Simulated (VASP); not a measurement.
# MgZn3O4 (P-43m) in VASP: further runs

The runs below take MgZn3O4 through single point, with PBE.

All numbers are computed with VASP 6.6.1; they aren't measurements. Logs are shortened: lines on timing, memory, paths and dates and some standing lists are left out, and cuts for length are marked.

## (1) The cell of the first run

Symmetry: P-43m, No. 215, cubic system. The conventional cell has a = 4.613 Å, b = 4.613 Å, c = 4.613 Å, α = 90.00°, β = 90.00°, γ = 90.00°. Mg (site symmetry -43m) has 4 O at 1.98 Å within 2.6 Å. Within 2.7 Å of Zn (site symmetry -42m) lie 4 O at 2.00 Å. O (site symmetry 3m) has 1 Mg at 1.98 Å and 3 Zn at 2.00 Å within 2.6 Å.

## (2) Single point, PBE

File INCAR:

```
SYSTEM = MgZn3O4
  ALGO = Normal
  EDIFF = 1E-6
  ENCUT = 600
  GGA = PE
  GGA_COMPAT = .FALSE.
  ISIF = 2
  ISMEAR = 0
  LASPH = .TRUE.
  LCHARG = .FALSE.
  LREAL = .FALSE.
  LWAVE = .FALSE.
  NBANDS = 45
  NELM = 120
  PREC = Accurate
  SIGMA = 0.02
```

File KPOINTS:

```
k-points
0
G
  6 6 6
  0 0 0
```

File POSCAR:

```
MgZn3O4
1.0
    4.6130043161      0.0000000000      0.0000000000
    0.0000000000      4.6130043161      0.0000000000
    0.0000000000      0.0000000000      4.6130043161
Mg Zn O
1 3 4
Direct
    0.5000000000      0.5000000000      0.5000000000
    0.5000000000      0.0000000000      0.0000000000
    0.0000000000      0.0000000000      0.5000000000
    0.0000000000      0.5000000000      0.0000000000
    0.2516813164      0.7483186836      0.2516813164
    0.2516813164      0.2516813164      0.7483186836
    0.7483186836      0.7483186836      0.7483186836
    0.7483186836      0.2516813164      0.2516813164
```

Potentials or basis: VASP PAW PBE potentials, release 64 (Mg_sv, Zn, O).

Started as:

```console
$ cat potpaw_PBE.64/Mg_sv/POTCAR potpaw_PBE.64/Zn/POTCAR potpaw_PBE.64/O/POTCAR > POTCAR
$ mpirun -np 1 vasp_std > vasp.out
```

OUTCAR:

```text
SYSTEM = MgZn3O4
   EDIFF = 1E-6
   ENCUT = 600
   GGA = PE
   ISIF = 2
   ISMEAR = 0
   LASPH = .TRUE.
   LREAL = .FALSE.
   NELM = 120
   PREC = Accurate

 ion  position               nearest neighbor table
   1  0.500  0.500  0.500-   5 1.98   6 1.98   7 1.98   8 1.98
   2  0.500  0.000  0.000-   5 2.00   6 2.00   7 2.00   8 2.00
   3  0.000  0.000  0.500-   5 2.00   6 2.00   7 2.00   8 2.00
   4  0.000  0.500  0.000-   5 2.00   6 2.00   7 2.00   8 2.00
   5  0.252  0.748  0.252-   1 1.98   2 2.00   3 2.00   4 2.00
   6  0.252  0.252  0.748-   1 1.98   2 2.00   3 2.00   4 2.00
   7  0.748  0.748  0.748-   1 1.98   2 2.00   3 2.00   4 2.00
   8  0.748  0.252  0.252-   1 1.98   2 2.00   3 2.00   4 2.00

  LATTYP: Found a simple cubic cell.
 ALAT       =     4.6130043161

  Lattice vectors:

 A1 = (   4.6130043161,   0.0000000000,   0.0000000000)
 A2 = (   0.0000000000,   4.6130043161,   0.0000000000)
 A3 = (   0.0000000000,   0.0000000000,   4.6130043161)

Analysis of symmetry for initial positions (statically):
=====================================================================
 Subroutine PRICEL returns:
 Original cell was already a primitive cell.

 Routine SETGRP: Setting up the symmetry group for a
 simple cubic supercell.

 Subroutine GETGRP returns: Found 24 space group operations
 (whereof 24 operations were pure point group operations)
 out of a pool of 48 trial point group operations.

The static configuration has the point symmetry T_d .

Analysis of symmetry for dynamics (positions and initial velocities):
=====================================================================
 Subroutine PRICEL returns:
 Original cell was already a primitive cell.

 Routine SETGRP: Setting up the symmetry group for a
 simple cubic supercell.

 Subroutine GETGRP returns: Found 24 space group operations
 (whereof 24 operations were pure point group operations)
 out of a pool of 48 trial point group operations.

The dynamic configuration has the point symmetry T_d .

 Subroutine INISYM returns: Found 24 space group operations
 (whereof 24 operations are pure point group operations),
 and found     1 'primitive' translations

----------------------------------------------------------------------------------------

                                     Primitive cell

  volume of cell :      98.1638
[... 93 lines left out ...]
   LASPH  =      T    aspherical Exc in radial PAW
   ENCUT  =  600.0 eV  44.10 Ry    6.64 a.u.   9.21  9.21  9.21*2*pi/ulx,y,z
   NELM   =    120;   NELMIN=  2; NELMDL= -5     # of ELM steps
   EDIFF  = 0.1E-05   stopping-criterion for ELM
   LREAL  =      F    real-space projection
[... 7 lines left out ...]
   TEBEG  =    0.0;   TEEND  =   0.0 temperature during run
   PSTRESS=    0.0 pullay stress
   NELECT =      70.0000    total number of electrons
   NUPDOWN=      -1.0000    fix difference up-down
   EMIN   =  10.00;   EMAX   =-10.00  energy-range for DOS
   EFERMI =   0.00;   METHOD = LEGACY
   ISMEAR =     0;   SIGMA  =   0.02  broadening in eV -4-tet -1-fermi 0-gaus
   EFERMI_NEDOS =   21; number of points for ismear=-14 and -15
   IALGO  =     38    algorithm
   IMIX   =      4    mixing-type and parameters
     AMIX     =   0.40;   BMIX     =  1.00
     AMIX_MAG =   1.60;   BMIX_MAG =  1.00
  volume/ion in A,a.u.               =      12.27        82.81
  Fermi-wavevector in a.u.,A,eV,Ry     =   1.462594  2.763901 29.105309  2.139180
  Thomas-Fermi vector in A             =   2.578788
   LORBIT       =      0    0 simple, 1 ext, 2 COOP (PROOUT), +10 PAW based schemes
   GGA     = PE    functional components
   LHFCALC =     F    Hartree Fock is set to
   AEXX    =    0.0000 exact exchange contribution
   IVDW    =     0    specifies the selected vdW correction
   LEPSILON=     F    determine dielectric tensor
   LRPA    =     F    only Hartree local field effects (RPA)
 non-spin polarized calculation
 Gauss-broadening in eV      SIGMA  =   0.02
  energy-cutoff  :      600.00
  volume of cell :       98.16
 maximum number of plane-waves:      3328
 NGX is ok and might be reduce to    40
   NGX = 19   NGY = 19   NGZ = 19

 number of electron      69.9999976 magnetization

 Free energy of the ion-electron system (eV)
  ---------------------------------------------------
  ext. energy  EPLUGINS =         0.00000000
  ---------------------------------------------------
  free energy    TOTEN  =       -38.51806785 eV

  energy without entropy =      -38.51806785  energy(sigma->0) =      -38.51806785

 E-fermi :   0.9503     XC(G=0): -10.5204

 val. band max:        0.8445110004   @ k =   0.0000   0.0000   0.0000
 cond. band min:       2.1260969524   @ k =   0.0000   0.0000   0.0000
 fundamental gap:      1.2815859520
 Fermi energy:         0.9502921727

 k-point     1 :       0.0000    0.0000    0.0000
  band No.  band energies     occupation
      1     -71.8101      2.00000
      2     -38.5837      2.00000
      3     -38.5837      2.00000
      4     -38.5837      2.00000
      5     -16.5263      2.00000
      6     -15.6833      2.00000
[... 949 lines left out ...]
     44      13.4977      0.00000
     45      13.4977      0.00000

------------------------ aborting loop because EDIFF is reached ----------------------------------------

  FORCE on cell =-STRESS in cart. coord.  units (eV):
  Direction    XX          YY          ZZ          XY          YZ          ZX
  --------------------------------------------------------------------------------------
  -------------------------------------------------------------------------------------
  Total        0.3288626      0.3288626      0.3288626      0.0000000     -0.0000000      0.0000000
  in kB        5.3675173      5.3675173      5.3675173      0.0000000     -0.0000000      0.0000000
  external PRESSURE =       5.3675173 kB  Pullay stress =       0.0000000 kB

 VOLUME and BASIS-vectors are now :
 -----------------------------------------------------------------------------
  energy-cutoff  :      600.00
  volume of cell :       98.16
      direct lattice vectors                 reciprocal lattice vectors
     4.613004316  0.000000000  0.000000000     0.216778466  0.000000000  0.000000000
     0.000000000  4.613004316  0.000000000     0.000000000  0.216778466  0.000000000
     0.000000000  0.000000000  4.613004316     0.000000000  0.000000000  0.216778466

 POSITION                                       TOTAL-FORCE (eV/Angst)
 -----------------------------------------------------------------------------------
      2.30650      2.30650      2.30650        -0.000000     -0.000000      0.000000
      2.30650      0.00000      0.00000        -0.000000      0.000000      0.000000
      0.00000      0.00000      2.30650        -0.000000     -0.000000      0.000000
      0.00000      2.30650      0.00000        -0.000000      0.000000      0.000000
      1.16101      3.45200      1.16101         0.012837     -0.012837      0.012837
      1.16101      1.16101      3.45200         0.012837      0.012837     -0.012837
      3.45200      3.45200      3.45200        -0.012837     -0.012837     -0.012837
      3.45200      1.16101      1.16101        -0.012837      0.012837      0.012837
 -----------------------------------------------------------------------------------
    total drift:                                0.000000      0.000000     -0.000000

  FREE ENERGIE OF THE ION-ELECTRON SYSTEM (eV)
  ---------------------------------------------------
  free  energy   TOTEN  =       -38.5180678543 eV

  energy  without entropy=      -38.5180678543  energy(sigma->0) =      -38.51806785
```

stdout:

```text
POSCAR found type information on POSCAR MgZnO
 POSCAR found :  3 types and       8 ions
 scaLAPACK will be used
 LDA part: xc-table for (Slater+PW92), standard interpolation
 POSCAR, INCAR and KPOINTS ok, starting setup
 FFT: planning ... GRIDC
 FFT: planning ... GRID_SOFT
 FFT: planning ... GRID
 WAVECAR not read
 entering main loop
```

Run time: 53 s. Hardware: 1 thread of Intel Xeon 6975P-C (Granite Rapids), shared host; peak memory 0.28 GiB.

Results:

| Property | Result |
| --- | --- |
| Free energy | -38.5181 eV |
| Pressure | 0.5 GPa |
| Largest force | 0.022 eV/Å |
| Band gap on the k mesh | 1.28 eV, direct |

Forces on the atoms (eV/Å):
```
Mg   0.000  0.000  0.000
Zn   0.000  0.000  0.000
Zn   0.000  0.000  0.000
Zn   0.000  0.000  0.000
O    0.013 -0.013  0.013
O    0.013  0.013 -0.013
O   -0.013 -0.013 -0.013
O   -0.013  0.013  0.013
```

Levels at points of the mesh, in eV from the valence-band top:
| k point | band 32 | band 33 | band 34 | band 35 | band 36 | band 37 | band 38 | band 39 |
| --- | --- | --- | --- | --- | --- | --- | --- | --- |
| (0.00, 0.00, 0.00) | -1.82 | 0.00 | 0.00 | 0.00 | 1.28 | 5.47 | 5.47 | 5.47 |
| (0.50, 0.00, 0.00) | -1.15 | -1.15 | -0.61 | -0.61 | 4.18 | 4.35 | 7.27 | 7.27 |
| (0.50, 0.50, 0.00) | -0.72 | -0.72 | -0.71 | -0.40 | 5.87 | 6.02 | 6.02 | 6.97 |
| (0.50, 0.50, 0.50) | -0.59 | -0.45 | -0.45 | -0.45 | 5.64 | 5.64 | 5.64 | 7.28 |

Caveat: the cutoff is under 1.25 times the usual one of these potentials, so pressure, stress and relaxed cells hold a basis-set (Pulay) error.

## (3) Single point, PBE

This run uses another cell than the first one, of 12.15 Å³/atom, 0.990 times its volume.

File INCAR:

```
ALGO = Normal
EDIFF = 1E-6
ENCUT = 600
GGA = PE
GGA_COMPAT = F
ISIF = 2
ISMEAR = 0
LASPH = T
LCHARG = F
LREAL = F
LWAVE = F
NBANDS = 45
NELM = 120
PREC = Accurate
SIGMA = 0.1
```

File KPOINTS:

```
k-points
0
Gamma
  4 4 4
```

File POSCAR:

```
MgZn3O4
1.0
    4.5982569100      0.0000000000      0.0000000000
    0.0000000000      4.5982569100      0.0000000000
    0.0000000000      0.0000000000      4.5982569100
Mg Zn O
1 3 4
Direct
    0.5000000000      0.5000000000      0.5000000000
    0.5000000000      0.0000000000      0.0000000000
    0.0000000000      0.0000000000      0.5000000000
    0.0000000000      0.5000000000      0.0000000000
    0.2500000000      0.7500000000      0.2500000000
    0.2500000000      0.2500000000      0.7500000000
    0.7500000000      0.7500000000      0.7500000000
    0.7500000000      0.2500000000      0.2500000000
```

Potentials or basis: VASP PAW PBE potentials, release 64 (Mg_sv, Zn, O).

Started as:

```console
$ cat potpaw_PBE.64/Mg_sv/POTCAR potpaw_PBE.64/Zn/POTCAR potpaw_PBE.64/O/POTCAR > POTCAR
$ mpirun -np 1 vasp_std > vasp.out
```

OUTCAR:

```text
EDIFF = 1E-6
   ENCUT = 600
   GGA = PE
   ISIF = 2
   ISMEAR = 0
   LASPH = T
   LREAL = F
   NELM = 120
   PREC = Accurate

 ion  position               nearest neighbor table
   1  0.500  0.500  0.500-   5 1.99   6 1.99   7 1.99   8 1.99
   2  0.500  0.000  0.000-   5 1.99   6 1.99   7 1.99   8 1.99
   3  0.000  0.000  0.500-   5 1.99   6 1.99   7 1.99   8 1.99
   4  0.000  0.500  0.000-   5 1.99   6 1.99   7 1.99   8 1.99
   5  0.250  0.750  0.250-   1 1.99   2 1.99   3 1.99   4 1.99
   6  0.250  0.250  0.750-   1 1.99   2 1.99   3 1.99   4 1.99
   7  0.750  0.750  0.750-   1 1.99   2 1.99   3 1.99   4 1.99
[... 676 lines left out ...]
  Total        1.1525747      1.1525747      1.1525747      0.0000000     -0.0000000     -0.0000000
  in kB       18.9932795     18.9932795     18.9932795      0.0000000     -0.0000000     -0.0000000
  external PRESSURE =      18.9932795 kB  Pullay stress =       0.0000000 kB

 VOLUME and BASIS-vectors are now :
 -----------------------------------------------------------------------------
  energy-cutoff  :      600.00
  volume of cell :       97.23
      direct lattice vectors                 reciprocal lattice vectors
     4.598256910  0.000000000  0.000000000     0.217473712  0.000000000  0.000000000
     0.000000000  4.598256910  0.000000000     0.000000000  0.217473712  0.000000000
     0.000000000  0.000000000  4.598256910     0.000000000  0.000000000  0.217473712

 POSITION                                       TOTAL-FORCE (eV/Angst)
 -----------------------------------------------------------------------------------
      2.29913      2.29913      2.29913         0.000000      0.000000      0.000000
      2.29913      0.00000      0.00000         0.000000      0.000000      0.000000
      0.00000      0.00000      2.29913         0.000000      0.000000      0.000000
      0.00000      2.29913      0.00000         0.000000      0.000000      0.000000
      1.14956      3.44869      1.14956         0.137068     -0.137068      0.137068
      1.14956      1.14956      3.44869         0.137068      0.137068     -0.137068
      3.44869      3.44869      3.44869        -0.137068     -0.137068     -0.137068
      3.44869      1.14956      1.14956        -0.137068      0.137068      0.137068
 -----------------------------------------------------------------------------------
    total drift:                                0.000000      0.000000     -0.000000

  FREE ENERGIE OF THE ION-ELECTRON SYSTEM (eV)
  ---------------------------------------------------
  free  energy   TOTEN  =       -38.5001405439 eV

  energy  without entropy=      -38.5001405439  energy(sigma->0) =      -38.50014054
```

OSZICAR:

```text
N       E                     dE             d eps       ncg     rms          rms(c)
DAV:   1     0.886845620307E+03    0.88685E+03   -0.38823E+04   900   0.239E+03
DAV:   2     0.943366190209E+02   -0.79251E+03   -0.75223E+03   908   0.604E+02
DAV:   3    -0.368908040092E+02   -0.13123E+03   -0.12903E+03  1123   0.219E+02
DAV:   4    -0.450591512667E+02   -0.81683E+01   -0.80948E+01  1166   0.529E+01
DAV:   5    -0.457362243742E+02   -0.67707E+00   -0.67634E+00  1290   0.788E+00    0.197E+01
DAV:   6    -0.380942802336E+02    0.76419E+01   -0.21321E+01  1516   0.718E+01    0.111E+01
DAV:   7    -0.385853549015E+02   -0.49107E+00   -0.68414E+00   951   0.192E+01    0.700E+00
DAV:   8    -0.386461014682E+02   -0.60747E-01   -0.17856E+00  1224   0.949E+00    0.273E+00
DAV:   9    -0.384921993904E+02    0.15390E+00   -0.39114E-01  1499   0.844E+00    0.552E-01
DAV:  10    -0.385003203790E+02   -0.81210E-02   -0.14424E-01   935   0.191E+00    0.258E-01
DAV:  11    -0.385001171925E+02    0.20319E-03   -0.29877E-03  1174   0.400E-01    0.128E-01
DAV:  12    -0.385001097387E+02    0.74539E-05   -0.48766E-04  1307   0.349E-01    0.517E-02
DAV:  13    -0.385001668760E+02   -0.57137E-04   -0.14083E-04  1147   0.154E-01    0.467E-02
DAV:  14    -0.385001388989E+02    0.27977E-04   -0.12070E-04  1287   0.934E-02    0.556E-03
DAV:  15    -0.385001414709E+02   -0.25720E-05   -0.22986E-05   986   0.293E-02    0.734E-03
DAV:  16    -0.385001405439E+02    0.92702E-06   -0.10559E-06   627   0.684E-03
   1 F= -.38500141E+02 E0= -.38500141E+02  d E =-.506943E-11
```

stdout:

```text
POSCAR found type information on POSCAR MgZnO
 POSCAR found :  3 types and       8 ions
 scaLAPACK will be used
 LDA part: xc-table for (Slater+PW92), standard interpolation
 POSCAR, INCAR and KPOINTS ok, starting setup
 FFT: planning ... GRIDC
 FFT: planning ... GRID_SOFT
 FFT: planning ... GRID
 WAVECAR not read
 entering main loop
```

It took 41 s on 1 thread of Intel Xeon 6975P-C (Granite Rapids), shared host; peak memory 0.25 GiB.

Results:

```
Free energy            : -38.5001 eV
Pressure               : 1.9 GPa
Band gap on the k mesh : 1.28 eV, direct
```

Caveat: the cutoff is under 1.25 times the usual one of these potentials, so pressure, stress and relaxed cells hold a basis-set (Pulay) error. As with any semilocal functional, this PBE gap is likely too small.

## (4) Single point, PBE

File INCAR:

```
  PREC = Accurate
  ENCUT = 600
  EDIFF = 1E-6
  ISMEAR = 0
  SIGMA = 0.01
  LREAL = False
  LASPH = True
  NELM = 120
  ALGO = Normal
  ISIF = 2
  LWAVE = False
  LCHARG = True
  GGA = PE
  LELF = True
  LVHAR = True
  NBANDS = 45
  GGA_COMPAT = False
```

File KPOINTS:

```
Automatic mesh
0
Gamma
  6 6 6
```

File POSCAR:

```
MgZn3O4
1.0
    4.6135446448      0.0000000000      0.0000000000
    0.0000000000      4.6135446448      0.0000000000
    0.0000000000      0.0000000000      4.6135446448
Mg Zn O
1 3 4
Direct
    0.5000000000      0.5000000000      0.5000000000
    0.5000000000      0.0000000000      0.0000000000
    0.0000000000      0.0000000000      0.5000000000
    0.0000000000      0.5000000000      0.0000000000
    0.2516596075      0.7483403925      0.2516596075
    0.2516596075      0.2516596075      0.7483403925
    0.7483403925      0.7483403925      0.7483403925
    0.7483403925      0.2516596075      0.2516596075
```

Started as:

```console
$ cat potpaw_PBE.64/Mg_sv/POTCAR potpaw_PBE.64/Zn/POTCAR potpaw_PBE.64/O/POTCAR > POTCAR
$ mpirun -np 1 vasp_std > vasp.out
```

Wall time 62 s (1 thread of Intel Xeon 6975P-C (Granite Rapids), shared host); peak memory 0.28 GiB.

It converged, with:

```yaml
Free_energy: -38.5182 eV
Pressure: 0.5 GPa
Largest_force: 0.025 eV/Å
Band_gap_on_the_k_mesh: 1.28 eV, direct
```

Forces in eV/Å, atoms in the order of the input:
```
Mg   0.000  0.000  0.000
Zn   0.000  0.000  0.000
Zn   0.000  0.000  0.000
Zn   0.000  0.000  0.000
O    0.014 -0.014  0.014
O    0.014  0.014 -0.014
O   -0.014 -0.014 -0.014
O   -0.014  0.014  0.014
```

Levels at points of the mesh, in eV from the valence-band top:
| k point | band 31 | band 32 | band 33 | band 34 | band 35 | band 36 | band 37 | band 38 | band 39 | band 40 |
| --- | --- | --- | --- | --- | --- | --- | --- | --- | --- | --- |
| (0.00, 0.00, 0.00) | -1.82 | -1.82 | 0.00 | 0.00 | 0.00 | 1.28 | 5.47 | 5.47 | 5.47 | 8.78 |
| (0.50, 0.00, 0.00) | -1.37 | -1.15 | -1.15 | -0.61 | -0.61 | 4.18 | 4.35 | 7.27 | 7.27 | 8.90 |
| (0.50, 0.50, 0.00) | -1.62 | -0.72 | -0.72 | -0.71 | -0.40 | 5.86 | 6.01 | 6.01 | 6.97 | 9.41 |
| (0.50, 0.50, 0.50) | -0.59 | -0.59 | -0.45 | -0.45 | -0.45 | 5.64 | 5.64 | 5.64 | 7.28 | 8.10 |

Caveat: the cutoff is under 1.25 times the usual one of these potentials, so pressure, stress and relaxed cells hold a basis-set (Pulay) error.

## (5) Summary

```csv
cell,k mesh,smearing,gap on the mesh (eV),pressure (GPa),largest force (eV/Å)
"a = 4.613 Å, 8 atoms",6 × 6 × 6,gaussian 0.02 eV,1.28,0.5,0.02
"a = 4.598 Å, 8 atoms",4 × 4 × 4,gaussian 0.1 eV,1.28,1.9,-
"a = 4.614 Å, 8 atoms",6 × 6 × 6,gaussian 0.01 eV,1.28,0.5,0.02
```

Alike in all rows: task single point; level PBE; potentials or basis VASP PAW PBE potentials, release 64 (Mg_sv, Zn, O); no spin polarisation; cutoff (eV) 600.

Caveats: the cutoff is under 1.25 times the usual one of these potentials, so pressure, stress and relaxed cells hold a basis-set (Pulay) error.

Total energies depend on the potentials used, so only differences within one code and one set of settings carry meaning.
